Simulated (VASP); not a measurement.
# Ti2TeS (P-6m2) in VASP: further runs

Aim: see how the results for Ti2TeS move with the level of theory and the settings. Levels: PBE, r2SCAN. Tasks: single point, relaxation of cell and atoms.

Everything below comes from runs of VASP 6.6.1. Logs are shortened: lines on timing, memory, paths and dates and some standing lists are left out, and cuts for length are marked.

### 1 The cell of the first run

Symmetry: P-6m2, No. 187, hexagonal system. The conventional cell has a = 3.460 Å, b = 3.460 Å, c = 6.930 Å, α = 90.00°, β = 90.00°, γ = 120.00°. Ti (site symmetry 3m) has 3 S at 2.52 Å and 3 Te at 2.78 Å and 1 Ti at 3.06 Å within 3.3 Å. Within 3.7 Å of Te (site symmetry -6m2) lie 6 Ti at 2.78 Å and 6 Te at 3.46 Å and 2 S at 3.47 Å. Within 3.3 Å of S (site symmetry -6m2) lie 6 Ti at 2.52 Å.

### 2 Single point, PBE

Contents of INCAR:

```
SYSTEM = Ti2TeS
  ALGO = Normal
  EDIFF = 1E-6
  ENCUT = 500
  GGA = PE
  GGA_COMPAT = .FALSE.
  ISIF = 2
  ISMEAR = 0
  LASPH = .TRUE.
  LCHARG = .FALSE.
  LREAL = .FALSE.
  LWAVE = .FALSE.
  NBANDS = 46
  NELM = 120
  PREC = Accurate
  SIGMA = 0.2
```

Contents of KPOINTS:

```
k-points
0
G
  6 4 4
  0 0 0
```

Contents of POSCAR:

```
Ti2TeS
1.0
    1.7301846385     -2.9967677004      0.0000000000
   -5.1905539156     -2.9967677004      0.0000000000
    0.0000000000      0.0000000000     -6.9301083402
Ti Te S
4 2 2
Direct
    0.5000000000      0.8333333333      0.2795250666
    0.0000000000      0.3333333333      0.2795250666
    0.5000000000      0.8333333333      0.7204749334
    0.0000000000      0.3333333333      0.7204749334
    0.0000000000      1.0000000000      1.0000000000
    0.5000000000      0.5000000000      1.0000000000
    0.0000000000      1.0000000000      0.5000000000
    0.5000000000      0.5000000000      0.5000000000
```

Potentials or basis: VASP PAW PBE potentials, release 64 (Ti_sv, Te, S).

On the command line:

```sh
> cat potpaw_PBE.64/Ti_sv/POTCAR potpaw_PBE.64/Te/POTCAR potpaw_PBE.64/S/POTCAR > POTCAR
> mpirun -np 1 vasp_std > vasp.out
```

OUTCAR:

```text
SYSTEM = Ti2TeS
   EDIFF = 1E-6
   ENCUT = 500
   GGA = PE
   ISIF = 2
   ISMEAR = 0
   LASPH = .TRUE.
   LREAL = .FALSE.
   NELM = 120
   PREC = Accurate

 ion  position               nearest neighbor table
   1  0.500  0.833  0.280-   8 2.52   7 2.52   7 2.52   6 2.78   5 2.78   5 2.78
   2  0.000  0.333  0.280-   7 2.52   8 2.52   8 2.52   5 2.78   6 2.78   6 2.78
   3  0.500  0.833  0.720-   8 2.52   7 2.52   7 2.52   6 2.78   5 2.78   5 2.78
   4  0.000  0.333  0.720-   7 2.52   8 2.52   8 2.52   5 2.78   6 2.78   6 2.78
   5  0.000  0.000  0.000-   2 2.78   4 2.78   3 2.78   1 2.78   1 2.78   3 2.78   6 3.46   6 3.46
                             6 3.46   6 3.46
   6  0.500  0.500  0.000-   1 2.78   3 2.78   2 2.78   4 2.78   2 2.78   4 2.78   5 3.46   5 3.46
                             5 3.46   5 3.46
   7  0.000  0.000  0.500-   2 2.52   4 2.52   3 2.52   1 2.52   1 2.52   3 2.52
   8  0.500  0.500  0.500-   1 2.52   3 2.52   2 2.52   4 2.52   2 2.52   4 2.52

  LATTYP: Found a simple orthorhombic cell.
 ALAT       =     3.4603692770
 B/A-ratio  =     1.7320508076
 C/A-ratio  =     2.0027077417

  Lattice vectors:

 A1 = (   1.7301846385,  -2.9967677004,   0.0000000000)
 A2 = (  -5.1905539156,  -2.9967677004,   0.0000000000)
 A3 = (   0.0000000000,   0.0000000000,  -6.9301083402)

Analysis of symmetry for initial positions (statically):
=====================================================================
 Subroutine PRICEL returns following result:

  LATTYP: Found a hexagonal cell.
 ALAT       =     3.4603692770
 C/A-ratio  =     2.0027077417

  Lattice vectors:

 A1 = (  -1.7301846385,   2.9967677004,   0.0000000000)
 A2 = (   3.4603692770,   0.0000000000,   0.0000000000)
 A3 = (   0.0000000000,   0.0000000000,  -6.9301083402)

   2 primitive cells build up your supercell.

 Routine SETGRP: Setting up the symmetry group for a
 simple orthorhombic supercell.

 Subroutine GETGRP returns: Found  4 space group operations
 (whereof  4 operations were pure point group operations)
 out of a pool of  8 trial point group operations.

The static configuration has the point symmetry C_2v.

Analysis of symmetry for dynamics (positions and initial velocities):
=====================================================================
 Subroutine PRICEL returns following result:

  LATTYP: Found a hexagonal cell.
 ALAT       =     3.4603692770
 C/A-ratio  =     2.0027077417

  Lattice vectors:

 A1 = (  -1.7301846385,   2.9967677004,   0.0000000000)
 A2 = (   3.4603692770,   0.0000000000,   0.0000000000)
 A3 = (   0.0000000000,   0.0000000000,  -6.9301083402)

   2 primitive cells build up your supercell.

 Routine SETGRP: Setting up the symmetry group for a
 simple orthorhombic supercell.

 Subroutine GETGRP returns: Found  4 space group operations
 (whereof  4 operations were pure point group operations)
 out of a pool of  8 trial point group operations.

The dynamic configuration has the point symmetry C_2v.

 Subroutine INISYM returns: Found  4 space group operations
 (whereof  4 operations are pure point group operations),
 and found     2 'primitive' translations

----------------------------------------------------------------------------------------

                                     Primitive cell

  volume of cell :      71.8647

  direct lattice vectors                    reciprocal lattice vectors
    -1.730184639  2.996767700  0.000000000     0.000000000  0.333692865  0.000000000
     3.460369277  0.000000000  0.000000000     0.288986498  0.166846433  0.000000000
     0.000000000  0.000000000 -6.930108340     0.000000000  0.000000000 -0.144297888

  length of vectors
     3.460369277  3.460369277  6.930108340     0.333692865  0.333692865  0.144297888

  position of ions in fractional coordinates (direct lattice)
     0.666666667  0.333333333  0.279525067
     0.666666667  0.333333333  0.720474933
     0.000000000  1.000000000  0.000000000
     0.000000000  1.000000000  0.500000000

  ion indices of the primitive-cell ions
   primitive index   ion index
                 1           1
                 2           3
                 3           6
                 4           8

----------------------------------------------------------------------------------------

 KPOINTS: k-points

Automatic generation of k-mesh.
 Grid dimensions read from file:
 generate k-points for:    6    4    4

 Generating k-lattice:

  Cartesian coordinates                     Fractional coordinates (reciprocal lattice)
     0.024082208 -0.041711608  0.000000000     0.166666667  0.000000000  0.000000000
    -0.036123312 -0.020855804  0.000000000     0.000000000  0.250000000  0.000000000
     0.000000000  0.000000000 -0.036074472     0.000000000  0.000000000  0.250000000

  Length of vectors
     0.048164416  0.041711608  0.036074472

  Shift w.r.t. Gamma in fractional coordinates (k-lattice)
     0.000000000  0.000000000  0.000000000

 Subroutine IBZKPT returns following result:
 ===========================================

 Found     36 irreducible k-points:

 Following reciprocal coordinates:
            Coordinates               Weight
  0.000000  0.000000  0.000000      1.000000
  0.166667  0.000000  0.000000      2.000000
  0.333333  0.000000  0.000000      2.000000
  0.500000  0.000000  0.000000      1.000000
  0.000000  0.250000  0.000000      2.000000
  0.166667  0.250000  0.000000      4.000000
[... 16 lines left out ...]
  0.333333  0.500000  0.250000      4.000000
  0.500000  0.500000  0.250000      2.000000
 [... further k-points ...]
   k-points           NKPTS =     36   k-points in BZ     NKDIM =     36   number of bands    NBANDS=     46
   number of dos      NEDOS =    301   number of ions     NIONS =      8
   total plane-waves  NPLWV =  72576
   dimension x,y,z NGX =    28 NGY =   48 NGZ =   54
   dimension x,y,z NGXF=    56 NGYF=   96 NGZF=  108
   ions per type =               4   2   2
   NGX,Y,Z   is equivalent  to a cutoff of  13.45, 13.31, 12.95 a.u.
   NGXF,Y,Z  is equivalent  to a cutoff of  26.90, 26.63, 25.91 a.u.
 SYSTEM =  Ti2TeS
   PREC   = accura    normal or accurate (medium, high low for compatibility)
   ISTART =      0    job   : 0-new  1-cont  2-samecut
   ICHARG =      2    charge: 1-file 2-atom 10-const
   ISPIN  =      1    spin polarized calculation?
   LNONCOLLINEAR =      F non collinear calculations
   LSORBIT =      F    spin-orbit coupling
   LASPH  =      T    aspherical Exc in radial PAW
   ENCUT  =  500.0 eV  36.75 Ry    6.06 a.u.   6.31 10.93 12.64*2*pi/ulx,y,z
   NELM   =    120;   NELMIN=  2; NELMDL= -5     # of ELM steps
   EDIFF  = 0.1E-05   stopping-criterion for ELM
   LREAL  =      F    real-space projection
   EDIFFG = 0.1E-04   stopping-criterion for IOM
   NSW    =      0    number of steps for IOM
   IBRION =     -1    ionic relax: 0-MD 1-quasi-New 2-CG
   NFREE  =      0    steps in history (QN), initial steepest desc. (CG)
   ISIF   =      2    stress and relaxation
   ISYM   =      2    0-nonsym 1-usesym 2-fastsym
   POTIM  = 0.5000    time-step for ionic-motion
   TEBEG  =    0.0;   TEEND  =   0.0 temperature during run
   PSTRESS=    0.0 pullay stress
   NELECT =      72.0000    total number of electrons
   NUPDOWN=      -1.0000    fix difference up-down
   EMIN   =  10.00;   EMAX   =-10.00  energy-range for DOS
   EFERMI =   0.00;   METHOD = LEGACY
   ISMEAR =     0;   SIGMA  =   0.20  broadening in eV -4-tet -1-fermi 0-gaus
   EFERMI_NEDOS =   21; number of points for ismear=-14 and -15
   IALGO  =     38    algorithm
   IMIX   =      4    mixing-type and parameters
     AMIX     =   0.40;   BMIX     =  1.00
     AMIX_MAG =   1.60;   BMIX_MAG =  1.00
  volume/ion in A,a.u.               =      17.97       121.24
  Fermi-wavevector in a.u.,A,eV,Ry     =   1.300181  2.456986 23.000249  1.690471
  Thomas-Fermi vector in A             =   2.431397
   LORBIT       =      0    0 simple, 1 ext, 2 COOP (PROOUT), +10 PAW based schemes
   GGA     = PE    functional components
   LHFCALC =     F    Hartree Fock is set to
   AEXX    =    0.0000 exact exchange contribution
   IVDW    =     0    specifies the selected vdW correction
   LEPSILON=     F    determine dielectric tensor
   LRPA    =     F    only Hartree local field effects (RPA)
 non-spin polarized calculation
 Gauss-broadening in eV      SIGMA  =   0.20
  energy-cutoff  :      500.00
  volume of cell :      143.73
 maximum number of plane-waves:      3672
 NGX is ok and might be reduce to    28
   NGX = 13   NGY = 21   NGZ = 25

 number of electron      71.9999987 magnetization

 Free energy of the ion-electron system (eV)
  ---------------------------------------------------
  ext. energy  EPLUGINS =         0.00000000
  ---------------------------------------------------
  free energy    TOTEN  =       -53.82616800 eV

  energy without entropy =      -53.76747158  energy(sigma->0) =      -53.79681979

 E-fermi :   9.7736     XC(G=0): -11.2798

 val. band max:        9.7543908727   @ k =   0.1667   0.0000   0.5000
 cond. band min:       9.7791609714   @ k =   0.0000   0.0000   0.5000
 fundamental gap:      0.0247700988
 Fermi energy:         9.7736327206

 k-point     1 :       0.0000    0.0000    0.0000
  band No.  band energies     occupation
      1     -47.5779      2.00000
      2     -47.5680      2.00000
      3     -47.5649      2.00000
      4     -47.5553      2.00000
      5     -24.0365      2.00000
      6     -24.0078      2.00000
[... 38 lines left out ...]
     45      11.4882      0.00000
     46      11.7341      0.00000

 k-point     2 :       0.1667    0.0000    0.0000
  band No.  band energies     occupation
      1     -47.5760      2.00000
      2     -47.5674      2.00000
      3     -47.5631      2.00000
      4     -47.5548      2.00000
      5     -24.0310      2.00000
      6     -24.0062      2.00000
[... 1070 lines left out ...]
 k-point    24 :       0.5000    0.5000    0.2500
  band No.  band energies     occupation
      1     -47.5676      2.00000
      2     -47.5676      2.00000
      3     -47.5557      2.00000
      4     -47.5557      2.00000
      5     -24.0014      2.00000
      6     -24.0014      2.00000
[... 38 lines left out ...]
     45      11.5531      0.00000
     46      11.5532      0.00000

 [... further k-points ...]

------------------------ aborting loop because EDIFF is reached ----------------------------------------

  FORCE on cell =-STRESS in cart. coord.  units (eV):
  Direction    XX          YY          ZZ          XY          YZ          ZX
  --------------------------------------------------------------------------------------
  -------------------------------------------------------------------------------------
  Total        0.0730477      0.0461797      0.0253791      0.0232684      0.0000000      0.0000000
  in kB        0.8142763      0.5147735      0.2829058      0.2593770      0.0000000      0.0000000
  external PRESSURE =       0.5373185 kB  Pullay stress =       0.0000000 kB

 VOLUME and BASIS-vectors are now :
 -----------------------------------------------------------------------------
  energy-cutoff  :      500.00
  volume of cell :      143.73
      direct lattice vectors                 reciprocal lattice vectors
     1.730184638 -2.996767700  0.000000000     0.144493249 -0.250269649  0.000000000
    -5.190553916 -2.996767700  0.000000000    -0.144493249 -0.083423216  0.000000000
     0.000000000  0.000000000 -6.930108340     0.000000000  0.000000000 -0.144297888

 POSITION                                       TOTAL-FORCE (eV/Angst)
 -----------------------------------------------------------------------------------
     -3.46037     -3.99569     -1.93714         0.002155      0.001244     -0.025106
     -1.73018     -0.99892     -1.93714         0.002155      0.001244     -0.025106
     -3.46037     -3.99569     -4.99297         0.002155      0.001244      0.025106
     -1.73018     -0.99892     -4.99297         0.002155      0.001244      0.025106
      0.00000      0.00000      0.00000        -0.001143     -0.000660     -0.000000
     -1.73018     -2.99677      0.00000        -0.001143     -0.000660     -0.000000
      0.00000      0.00000     -3.46505        -0.003166     -0.001828     -0.000000
     -1.73018     -2.99677     -3.46505        -0.003166     -0.001828     -0.000000
 -----------------------------------------------------------------------------------
    total drift:                               -0.000014     -0.000008     -0.000000

  FREE ENERGIE OF THE ION-ELECTRON SYSTEM (eV)
  ---------------------------------------------------
  free  energy   TOTEN  =       -53.8261679999 eV

  energy  without entropy=      -53.7674715774  energy(sigma->0) =      -53.79681979
```

Wall time 6.5 min (1 thread of Intel Xeon 8259CL, shared host); peak memory 0.37 GiB.

Results:

```
Free energy            : -53.8262 eV
Pressure               : 0.1 GPa
Largest force          : 0.025 eV/Å
Band gap on the k mesh : zero (bands 36 and 37 overlap by 0.34 eV)
```

Forces in eV/Å, atoms in the order of the input:
```
Ti   0.002  0.001 -0.025
Ti   0.002  0.001 -0.025
Ti   0.002  0.001  0.025
Ti   0.002  0.001  0.025
Te  -0.001 -0.001  0.000
Te  -0.001 -0.001  0.000
S   -0.003 -0.002  0.000
S   -0.003 -0.002  0.000
```

Caveat: spin-orbit coupling is left out, which moves the levels of the heavy elements.

### 3 Relaxation of cell and atoms, PBE, collinear spin

Contents of INCAR:

```
PREC = Accurate
ENCUT = 500
EDIFF = 1E-7
ISMEAR = 0
SIGMA = 0.15
LREAL = False
LASPH = True
NELM = 200
ALGO = Normal
ISIF = 3
LWAVE = False
LCHARG = False
ISPIN = 2
MAGMOM = 1 1 0 0
LORBIT = 11
LMAXMIX = 4
GGA = PE
IBRION = 2
NSW = 36
EDIFFG = -0.08
GGA_COMPAT = False
NELMIN = 4
```

Contents of KPOINTS:

```
regular mesh
0
Gamma
  5 5 2
```

Contents of POSCAR:

```
Ti2TeS
1.0
    3.2349383900      0.0000000000      0.0000000000
   -1.6174691900      2.8015388200      0.0000000000
    0.0000000000      0.0000000000      8.7926380200
Ti Te S
2 1 1
Direct
    0.6666666700      0.3333333300      0.3100000000
    0.6666666700      0.3333333300      0.6900000000
    0.0000000000      0.0000000000      0.5000000000
    0.6666666700      0.3333333300      0.0000000000
```

Potentials or basis: VASP PAW PBE potentials, release 64 (Ti_sv, Te, S).

On the command line:

```sh
> cat potpaw_PBE.64/Ti_sv/POTCAR potpaw_PBE.64/Te/POTCAR potpaw_PBE.64/S/POTCAR > POTCAR
> mpirun -np 1 vasp_std > vasp.out
```

Run time: 14 min. Hardware: 1 thread of Intel Xeon 8259CL, shared host; peak memory 0.24 GiB.

Results (log left out):

* Free energy: -24.3036 eV
* Relaxed volume: 22.88 Å³/atom
* Relaxed cell: a = 3.607 Å, b = 3.607 Å, c = 8.122 Å, α = 90.00°, β = 90.00°, γ = 120.00°
* Space group after relaxing (to 0.1 Å): P-6m2 (No. 187)
* Energy gained by relaxing: 732.8 meV/atom
* Ionic steps: 12
* Pressure after relaxing: -0.1 GPa
* Band gap on the k mesh: zero (filled and empty bands overlap)
* Net moment: -0.03 μB per cell
* Valence electrons inside the program's atomic spheres: Ti 10.20; Te 3.53; S 3.76

Forces on the atoms (eV/Å):
```
Ti   0.000  0.000  0.002
Ti   0.000  0.000 -0.002
Te   0.000  0.000  0.000
S    0.000  0.000  0.000
```

Stress tensor (GPa, compression positive):
```
-0.25  0.00  0.00
 0.00 -0.25  0.00
 0.00  0.00  0.26
```

Step by step:
| step | energy change (eV) | largest force (eV/Å) | pressure (GPa) | volume (Å³) |
| --- | --- | --- | --- | --- |
| 1 | 0.0000 | 5.0807 | 15.09 | 79.69 |
| 2 | -1.8067 | 1.3891 | -10.12 | 103.10 |
| 3 | -1.8099 | 1.5832 | -9.01 | 100.41 |
| 4 | -1.5823 | 5.9887 | 9.72 | 94.04 |
| 5 | -2.8610 | 0.1060 | -3.77 | 97.26 |
| 6 | -2.8645 | 0.2281 | -3.48 | 97.15 |
| 7 | -2.8654 | 0.3162 | -3.26 | 97.08 |
| 8 | -2.9266 | 0.2738 | 0.18 | 91.28 |
| 9 | -2.9280 | 0.1915 | -0.32 | 91.99 |
| 10 | -2.9296 | 0.0007 | 0.18 | 91.55 |
| 11 | -2.9297 | 0.0369 | 0.09 | 91.63 |
| 12 | -2.9314 | 0.0025 | -0.08 | 91.52 |

Final structure:
```
Ti Te S
1.0
     3.60708    0.00000    0.00000
    -1.80354    3.12382    0.00000
     0.00000    0.00000    8.12211
Ti Te S
2 1 1
Direct
  0.66667 0.33333 0.27470
  0.66667 0.33333 0.72530
  0.00000 0.00000 0.50000
  0.66667 0.33333 0.00000
```

Levels at points of the mesh, in eV from the Fermi level:
Spin up:
| k point | band 14 | band 15 | band 16 | band 17 | band 18 | band 19 | band 20 | band 21 | band 22 | band 23 |
| --- | --- | --- | --- | --- | --- | --- | --- | --- | --- | --- |
| (0.00, 0.00, 0.00) | -1.69 | -1.69 | -0.88 | -0.88 | 0.33 | 0.33 | 0.86 | 0.86 | 0.98 | 1.14 |
| (0.00, 0.00, 0.50) | -1.47 | -1.47 | -1.18 | -1.18 | 0.33 | 0.33 | 0.46 | 0.46 | 0.49 | 2.00 |
Spin down:
```csv
k point,band 15,band 16,band 17,band 18,band 19,band 20,band 21,band 22
"(0.00, 0.00, 0.00)",-1.69,-0.88,-0.88,0.32,0.32,0.84,0.84,1.14
"(0.00, 0.00, 0.50)",-1.48,-1.18,-1.18,0.32,0.32,0.44,0.44,0.49
```

Caveat: the k points lie up to 0.40 Å⁻¹ apart in the final cell; spin-orbit coupling is left out, which moves the levels of the heavy elements.

### 4 Single point, r2SCAN

Contents of POSCAR:

```
Ti2TeS
1.0
    3.4460475401      0.0000000000      0.0000000000
   -1.7230237701      2.9843647124      0.0000000000
    0.0000000000      0.0000000000      6.9695884967
Ti Te S
2 1 1
Direct
    0.0000000000      0.0000000000      0.7187792552
    0.0000000000      0.0000000000      0.2812207448
    0.3333333333      0.6666666667      0.0000000000
    0.6666666667      0.3333333333      0.5000000000
```

Contents of INCAR.step1:

```
ALGO = Normal
EDIFF = 1E-5
ENCUT = 550
GGA = PE
GGA_COMPAT = F
ISMEAR = 0
LASPH = T
LCHARG = F
LREAL = F
LWAVE = T
NBANDS = 26
NELM = 120
PREC = Accurate
SIGMA = 0.1
```

Contents of INCAR.step2:

```
ALGO = Normal
EDIFF = 1E-6
ENCUT = 550
GGA_COMPAT = F
ISIF = 2
ISMEAR = 0
ISTART = 1
LASPH = T
LCHARG = T
LELF = T
LMIXTAU = T
LREAL = F
LVHAR = T
LWAVE = F
METAGGA = R2SCAN
NBANDS = 26
NELM = 120
PREC = Accurate
SIGMA = 0.1
```

Contents of KPOINTS:

```
k-points
0
Gamma
  12 12 6
```

On the command line:

```sh
> cat potpaw_PBE.64/Ti_sv/POTCAR potpaw_PBE.64/Te/POTCAR potpaw_PBE.64/S/POTCAR > POTCAR
> cp INCAR.step1 INCAR
> mpirun -np 1 vasp_std > vasp.out
> cp INCAR.step2 INCAR
> mpirun -np 1 vasp_std > vasp.out
```

It took 16 min on 1 thread of Intel Xeon 8259CL, shared host; peak memory 0.32 GiB.

The run converged. Its results:

| Property | Result |
| --- | --- |
| Free energy | -63.5856 eV |
| Pressure | -0.3 GPa |
| Largest force | 0.079 eV/Å |
| Band gap on the k mesh | zero (bands 18 and 19 overlap by 0.55 eV) |

Forces in eV/Å, atoms in the order of the input:
```
Ti   0.000  0.000  0.079
Ti   0.000  0.000 -0.079
Te   0.000  0.000  0.000
S    0.000  0.000  0.000
```

Stress tensor (GPa, compression positive):
```
 0.24  0.00  0.00
 0.00  0.24  0.00
 0.00  0.00 -1.39
```

Levels at points of the mesh, in eV from the Fermi level:
| k point | band 16 | band 17 | band 18 | band 19 | band 20 | band 21 |
| --- | --- | --- | --- | --- | --- | --- |
| (0.00, 0.00, 0.00) | -0.13 | -0.13 | -0.01 | -0.01 | 0.02 | 0.02 |
| (0.50, 0.00, 0.00) | -2.09 | -1.77 | -0.80 | 0.71 | 1.62 | 1.63 |
| (0.00, 0.00, 0.50) | -1.25 | -0.83 | 0.15 | 0.15 | 0.69 | 0.69 |
| (0.50, 0.00, 0.50) | -2.37 | -1.44 | -0.86 | 0.91 | 1.57 | 1.70 |

Caveat: the PAW data sets were made with another functional, which shifts forces and pressure a little; spin-orbit coupling is left out, which moves the levels of the heavy elements.

(Part 1 of 2 ends here.)
